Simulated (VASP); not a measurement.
# AlAs4 (Fmmm) in VASP: single point with PBE

Aim: the single point of AlAs4 with PBE.

Program: VASP 6.6.1. These are calculated values, not measurements. Logs are shortened: lines on timing, memory, paths and dates and some standing lists are left out, and cuts for length are marked.

## 1. The cell of the first run

It takes space group Fmmm (No. 69, orthorhombic). Conventional cell: a = 3.580 Å, b = 4.901 Å, c = 22.619 Å, α = 90.00°, β = 90.00°, γ = 90.00°. Within 3.4 Å of Al (site symmetry mmm) lie 8 As at 2.61 to 3.10 Å and 4 Al at 3.03 Å. Within 3.4 Å of As (site symmetry mm2) lie 4 Al at 2.61 to 3.10 Å and 6 As at 3.03 to 3.33 Å. Within 3.4 Å of As (site symmetry mm2) lie 10 As at 2.61 to 3.33 Å.

The cell was generated, and may not be a known phase.

## 2. Single point, PBE

Input file INCAR:

```
SYSTEM = AlAs4
PREC = Accurate
ENCUT = 500
EDIFF = 1E-6
ISMEAR = 0
SIGMA = 0.2
LREAL = .False.
LASPH = .True.
NELM = 120
ALGO = Normal
ISIF = 2
LWAVE = .False.
LCHARG = .False.
GGA = PE
NBANDS = 20
GGA_COMPAT = .False.
```

Input file KPOINTS:

```
regular mesh
0
Gamma
  6 6 6
  0 0 0
```

Input file POSCAR:

```
AlAs4
1.0
    0.0000000000      2.4504633760     11.3095785222
    1.7900477832      0.0000000000     11.3095785222
    1.7900477832      2.4504633760      0.0000000000
Al As
1 4
Direct
    0.0000000000      0.0000000000      0.0000000000
    0.4161240848      0.4161240848      0.5838759152
    0.7919735572      0.7919735572      0.2080264428
    0.2080264428      0.2080264428      0.7919735572
    0.5838759152      0.5838759152      0.4161240848
```

Potentials or basis: VASP PAW PBE potentials, release 64 (Al, As).

Launch:

```
$ cat potpaw_PBE.64/Al/POTCAR potpaw_PBE.64/As/POTCAR > POTCAR
$ mpirun -np 1 vasp_std > vasp.out
```

OUTCAR:

```text
SYSTEM = AlAs4
   PREC = Accurate
   ENCUT = 500
   EDIFF = 1E-6
   ISMEAR = 0
   LREAL = .False.
   LASPH = .True.
   NELM = 120
   ISIF = 2
   GGA = PE

 ion  position               nearest neighbor table
   1  0.000  0.000  0.000-   5 2.61   5 2.61   2 2.61   2 2.61   2 3.10   5 3.10   5 3.10   2 3.10

   2  0.416  0.416  0.584-   1 2.61   1 2.61   1 3.10   1 3.10
   3  0.792  0.792  0.208-   4 2.61   4 2.61
   4  0.208  0.208  0.792-   3 2.61   3 2.61
   5  0.584  0.584  0.416-   1 2.61   1 2.61   1 3.10   1 3.10

  LATTYP: Found a face centered orthorhombic cell.
 ALAT       =     3.5800955664
 B/A-ratio  =     1.3689374099
 C/A-ratio  =     6.3180316349

  Lattice vectors:

 A1 = (   0.0000000000,   2.4504633760,  11.3095785222)
 A2 = (   1.7900477832,   0.0000000000,  11.3095785222)
 A3 = (   1.7900477832,   2.4504633760,   0.0000000000)

Analysis of symmetry for initial positions (statically):
=====================================================================
 Subroutine PRICEL returns:
 Original cell was already a primitive cell.

 Routine SETGRP: Setting up the symmetry group for a
 face centered orthorhombic supercell.

 Subroutine GETGRP returns: Found  8 space group operations
 (whereof  8 operations were pure point group operations)
 out of a pool of  8 trial point group operations.

The static configuration has the point symmetry D_2h.

Analysis of symmetry for dynamics (positions and initial velocities):
=====================================================================
 Subroutine PRICEL returns:
 Original cell was already a primitive cell.

 Routine SETGRP: Setting up the symmetry group for a
 face centered orthorhombic supercell.

 Subroutine GETGRP returns: Found  8 space group operations
 (whereof  8 operations were pure point group operations)
 out of a pool of  8 trial point group operations.

The dynamic configuration has the point symmetry D_2h.

 Subroutine INISYM returns: Found  8 space group operations
 (whereof  8 operations are pure point group operations),
 and found     1 'primitive' translations

----------------------------------------------------------------------------------------

                                     Primitive cell

  volume of cell :      99.2177

  direct lattice vectors                    reciprocal lattice vectors
     0.000000000  2.450463376 11.309578522    -0.279322153  0.204043041  0.044210312
     1.790047783  0.000000000 11.309578522     0.279322153 -0.204043041  0.044210312
     1.790047783  2.450463376  0.000000000     0.279322153  0.204043041 -0.044210312

  length of vectors
    11.572006615 11.450364074  3.034640312     0.348724790  0.348724790  0.348724790

  position of ions in fractional coordinates (direct lattice)
     0.000000000  0.000000000  0.000000000
     0.416124085  0.416124085  0.583875915
     0.791973557  0.791973557  0.208026443
     0.208026443  0.208026443  0.791973557
     0.583875915  0.583875915  0.416124085

  ion indices of the primitive-cell ions
   primitive index   ion index
                 1           1
                 2           2
                 3           3
                 4           4
                 5           5

----------------------------------------------------------------------------------------

 KPOINTS: regular mesh

Automatic generation of k-mesh.
 Grid dimensions read from file:
 generate k-points for:    6    6    6

 Generating k-lattice:

  Cartesian coordinates                     Fractional coordinates (reciprocal lattice)
    -0.046553692  0.034007174  0.007368385     0.166666667  0.000000000  0.000000000
     0.046553692 -0.034007174  0.007368385     0.000000000  0.166666667  0.000000000
     0.046553692  0.034007174 -0.007368385     0.000000000  0.000000000  0.166666667

  Length of vectors
     0.058120798  0.058120798  0.058120798

  Shift w.r.t. Gamma in fractional coordinates (k-lattice)
     0.000000000  0.000000000  0.000000000

 Subroutine IBZKPT returns following result:
 ===========================================

 Found     46 irreducible k-points:

 Following reciprocal coordinates:
            Coordinates               Weight
  0.000000  0.000000  0.000000      1.000000
  0.166667  0.000000  0.000000      8.000000
  0.333333  0.000000  0.000000      8.000000
  0.500000  0.000000  0.000000      4.000000
  0.166667  0.166667  0.000000      2.000000
  0.333333  0.166667  0.000000      8.000000
[... 16 lines left out ...]
 -0.166667  0.166667  0.166667      8.000000
  0.500000  0.333333  0.166667      4.000000
 [... further k-points ...]
   k-points           NKPTS =     46   k-points in BZ     NKDIM =     46   number of bands    NBANDS=     20
   number of dos      NEDOS =    301   number of ions     NIONS =      5
   total plane-waves  NPLWV = 169344
   dimension x,y,z NGX =    84 NGY =   84 NGZ =   24
   dimension x,y,z NGXF=   168 NGYF=  168 NGZF=   48
   ions per type =               1   4
   NGX,Y,Z   is equivalent  to a cutoff of  12.07, 12.20, 13.15 a.u.
   NGXF,Y,Z  is equivalent  to a cutoff of  24.14, 24.39, 26.30 a.u.
 SYSTEM =  AlAs4
   PREC   = accura    normal or accurate (medium, high low for compatibility)
   ISTART =      0    job   : 0-new  1-cont  2-samecut
   ICHARG =      2    charge: 1-file 2-atom 10-const
   ISPIN  =      1    spin polarized calculation?
   LNONCOLLINEAR =      F non collinear calculations
   LSORBIT =      F    spin-orbit coupling
   LASPH  =      T    aspherical Exc in radial PAW
   ENCUT  =  500.0 eV  36.75 Ry    6.06 a.u.  21.10 20.88  5.53*2*pi/ulx,y,z
   NELM   =    120;   NELMIN=  2; NELMDL= -5     # of ELM steps
   EDIFF  = 0.1E-05   stopping-criterion for ELM
   LREAL  =      F    real-space projection
   EDIFFG = 0.1E-04   stopping-criterion for IOM
   NSW    =      0    number of steps for IOM
   IBRION =     -1    ionic relax: 0-MD 1-quasi-New 2-CG
   NFREE  =      0    steps in history (QN), initial steepest desc. (CG)
   ISIF   =      2    stress and relaxation
   ISYM   =      2    0-nonsym 1-usesym 2-fastsym
   POTIM  = 0.5000    time-step for ionic-motion
   TEBEG  =    0.0;   TEEND  =   0.0 temperature during run
   PSTRESS=    0.0 pullay stress
   NELECT =      23.0000    total number of electrons
   NUPDOWN=      -1.0000    fix difference up-down
   EMIN   =  10.00;   EMAX   =-10.00  energy-range for DOS
   EFERMI =   0.00;   METHOD = LEGACY
   ISMEAR =     0;   SIGMA  =   0.20  broadening in eV -4-tet -1-fermi 0-gaus
   EFERMI_NEDOS =   21; number of points for ismear=-14 and -15
   IALGO  =     38    algorithm
   IMIX   =      4    mixing-type and parameters
     AMIX     =   0.40;   BMIX     =  1.00
     AMIX_MAG =   1.60;   BMIX_MAG =  1.00
  volume/ion in A,a.u.               =      19.84       133.91
  Fermi-wavevector in a.u.,A,eV,Ry     =   1.005667  1.900436 13.760481  1.011367
  Thomas-Fermi vector in A             =   2.138361
   LORBIT       =      0    0 simple, 1 ext, 2 COOP (PROOUT), +10 PAW based schemes
   GGA     = PE    functional components
   LHFCALC =     F    Hartree Fock is set to
   AEXX    =    0.0000 exact exchange contribution
   IVDW    =     0    specifies the selected vdW correction
   LEPSILON=     F    determine dielectric tensor
   LRPA    =     F    only Hartree local field effects (RPA)
 non-spin polarized calculation
 Gauss-broadening in eV      SIGMA  =   0.20
  energy-cutoff  :      500.00
  volume of cell :       99.22
 maximum number of plane-waves:      2550
   NGX = 43   NGY = 41   NGZ = 11

 number of electron      23.0000002 magnetization

 Free energy of the ion-electron system (eV)
  ---------------------------------------------------
  ext. energy  EPLUGINS =         0.00000000
  ---------------------------------------------------
  free energy    TOTEN  =       -21.10609163 eV

  energy without entropy =      -21.07118284  energy(sigma->0) =      -21.08863724

 E-fermi :   5.9113     XC(G=0): -10.2738

 val. band max:        5.9039016786   @ k =  -0.3333   0.1667   0.1667
 cond. band min:       6.0036831345   @ k =   0.3333   0.1667   0.0000
 fundamental gap:      0.0997814559
 Fermi energy:         5.9112871711

 k-point     1 :       0.0000    0.0000    0.0000
  band No.  band energies     occupation
      1      -8.8280      2.00000
      2      -7.5660      2.00000
      3      -6.8873      2.00000
      4      -4.3929      2.00000
      5      -1.2041      2.00000
      6       2.9030      2.00000
[... 12 lines left out ...]
     19      12.5046      0.00000
     20      12.5872      0.00000

 k-point     2 :       0.1667    0.0000    0.0000
  band No.  band energies     occupation
      1      -8.3653      2.00000
      2      -7.1353      2.00000
      3      -6.4513      2.00000
      4      -4.0852      2.00000
      5      -0.7227      2.00000
      6       2.6764      2.00000
[... 12 lines left out ...]
     19      13.1702      0.00000
     20      13.7317      0.00000

 k-point     3 :       0.3333    0.0000    0.0000
  band No.  band energies     occupation
      1      -7.0123      2.00000
      2      -5.9359      2.00000
      3      -5.2640      2.00000
      4      -3.6403      2.00000
      5       0.1721      2.00000
      6       0.8707      2.00000
[... 12 lines left out ...]
     19      12.6367      0.00000
     20      13.0573      0.00000

 k-point     4 :       0.5000    0.0000    0.0000
  band No.  band energies     occupation
      1      -5.0161      2.00000
      2      -4.9856      2.00000
      3      -4.8461      2.00000
      4      -4.2699      2.00000
      5      -1.0768      2.00000
      6       0.1486      2.00000
[... 12 lines left out ...]
     19      11.3992      0.00000
     20      12.8497      0.00000

 k-point     5 :       0.1667    0.1667    0.0000
  band No.  band energies     occupation
      1      -8.8247      2.00000
      2      -7.6004      2.00000
      3      -6.8355      2.00000
      4      -4.4482      2.00000
      5      -1.0733      2.00000
      6       2.0806      2.00000
[... 12 lines left out ...]
     19      12.5005      0.00000
     20      12.7247      0.00000

 k-point     6 :       0.3333    0.1667    0.0000
  band No.  band energies     occupation
      1      -8.3593      2.00000
      2      -7.1905      2.00000
      3      -6.3665      2.00000
      4      -4.1697      2.00000
      5      -0.5153      2.00000
      6       2.0347      2.00000
[... 12 lines left out ...]
     19      13.2476      0.00000
     20      13.7661      0.00000

 k-point     7 :       0.5000    0.1667    0.0000
  band No.  band energies     occupation
      1      -7.0051      2.00000
      2      -5.9896      2.00000
      3      -5.1834      2.00000
      4      -3.6868      2.00000
      5       0.0577      2.00000
      6       0.9670      2.00000
[... 12 lines left out ...]
     19      12.2656      0.00000
     20      12.6781      0.00000
[... 277 lines left out ...]
 k-point    20 :       0.3333    0.1667    0.1667
  band No.  band energies     occupation
      1      -8.1951      2.00000
      2      -6.9763      2.00000
      3      -6.2310      2.00000
      4      -3.9063      2.00000
      5      -0.4490      2.00000
      6       2.6151      2.00000
[... 12 lines left out ...]
     19      12.5429      0.00000
     20      13.2412      0.00000

 k-point    21 :       0.5000    0.1667    0.1667
  band No.  band energies     occupation
      1      -7.1340      2.00000
      2      -5.9964      2.00000
      3      -5.2258      2.00000
      4      -3.2894      2.00000
      5       0.4970      2.00000
      6       1.9910      2.00000
[... 12 lines left out ...]
     19      11.8906      0.00000
     20      12.4748      0.00000

 k-point    22 :      -0.3333    0.1667    0.1667
  band No.  band energies     occupation
      1      -5.3522      2.00000
      2      -4.6756      2.00000
      3      -4.0361      2.00000
      4      -3.9192      2.00000
      5      -0.4412      2.00000
      6       0.6611      2.00000
[... 12 lines left out ...]
     19      11.5269      0.00000
     20      12.6106      0.00000

 k-point    23 :      -0.1667    0.1667    0.1667
  band No.  band energies     occupation
      1      -6.0155      2.00000
      2      -5.1263      2.00000
      3      -4.5630      2.00000
      4      -3.7078      2.00000
      5       0.2057      2.00000
      6       0.8646      2.00000
[... 12 lines left out ...]
     19      12.6993      0.00000
     20      13.1073      0.00000

 k-point    24 :       0.5000    0.3333    0.1667
  band No.  band energies     occupation
      1      -8.1883      2.00000
      2      -7.0349      2.00000
      3      -6.1366      2.00000
      4      -4.0063      2.00000
      5      -0.1673      2.00000
      6       1.9560      2.00000
[... 12 lines left out ...]
     19      12.4306      0.00000
     20      13.1798      0.00000

 [... further k-points ...]

------------------------ aborting loop because EDIFF is reached ----------------------------------------

  FORCE on cell =-STRESS in cart. coord.  units (eV):
  Direction    XX          YY          ZZ          XY          YZ          ZX
  --------------------------------------------------------------------------------------
  -------------------------------------------------------------------------------------
  Total       -0.1708828      0.0351556      0.0178176      0.0000000      0.0000000      0.0000000
  in kB       -2.7594313      0.5676953      0.2877198      0.0000000      0.0000000      0.0000000
  external PRESSURE =      -0.6346720 kB  Pullay stress =       0.0000000 kB

 VOLUME and BASIS-vectors are now :
 -----------------------------------------------------------------------------
  energy-cutoff  :      500.00
  volume of cell :       99.22
      direct lattice vectors                 reciprocal lattice vectors
     0.000000000  2.450463376 11.309578522    -0.279322153  0.204043041  0.044210312
     1.790047783  0.000000000 11.309578522     0.279322153 -0.204043041  0.044210312
     1.790047783  2.450463376  0.000000000     0.279322153  0.204043041 -0.044210312

 POSITION                                       TOTAL-FORCE (eV/Angst)
 -----------------------------------------------------------------------------------
      0.00000      0.00000      0.00000         0.000000      0.000000      0.000000
      1.79005      2.45046      9.41238         0.000000      0.000000     -0.008940
      1.79005      2.45046     17.91377         0.000000      0.000000      0.025011
      1.79005      2.45046      4.70538         0.000000      0.000000     -0.025011
      1.79005      2.45046     13.20678         0.000000      0.000000      0.008940
 -----------------------------------------------------------------------------------
    total drift:                               -0.000000     -0.000000     -0.000000

  FREE ENERGIE OF THE ION-ELECTRON SYSTEM (eV)
  ---------------------------------------------------
  free  energy   TOTEN  =       -21.1060916276 eV

  energy  without entropy=      -21.0711828439  energy(sigma->0) =      -21.08863724
```

Run time: 2.1 min. Hardware: 1 thread of Intel Xeon 8481C, shared host; peak memory 0.44 GiB.

Results:

* Free energy: -21.1061 eV
* Pressure: -0.1 GPa
* Largest force: 0.025 eV/Å
* Band gap on the k mesh: zero (an odd number of electrons rules out a gap without spin polarisation)

Forces on the atoms (eV/Å):
```
Al   0.000  0.000  0.000
As   0.000  0.000 -0.009
As   0.000  0.000  0.025
As   0.000  0.000 -0.025
As   0.000  0.000  0.009
```

Levels at points of the mesh, in eV from the Fermi level:
```
           k point  band 8  band 9  band 10  band 11  band 12  band 13  band 14  band 15  band 16  band 17
(0.00, 0.00, 0.00)    0.55    1.69     2.46     3.16     3.44     3.71     3.76     4.23     4.80     4.84
(0.50, 0.00, 0.00)   -4.82   -3.41    -1.34    -0.26     0.54     1.47     2.31     2.69     2.71     3.30
(0.50, 0.50, 0.00)    0.54    1.46     1.78     2.34     3.14     3.79     4.13     4.88     4.89     4.93
(0.50, 0.00, 0.50)   -3.08   -2.59    -2.23    -2.02    -1.19    -0.55    -0.45     0.31     1.11     1.45
(0.00, 0.50, 0.50)   -3.10   -2.40    -2.30    -2.13    -1.34    -1.19     0.54     0.66     0.68     1.27
```

Caveat: the k points lie up to 0.37 Å⁻¹ apart, too coarse for converged energies and pressures of a metal; an odd number of electrons without spin polarisation forces a metal; a magnetic or distorted state may lie lower.

The gap in the log of VASP goes by the Fermi energy; the results here count the filled bands.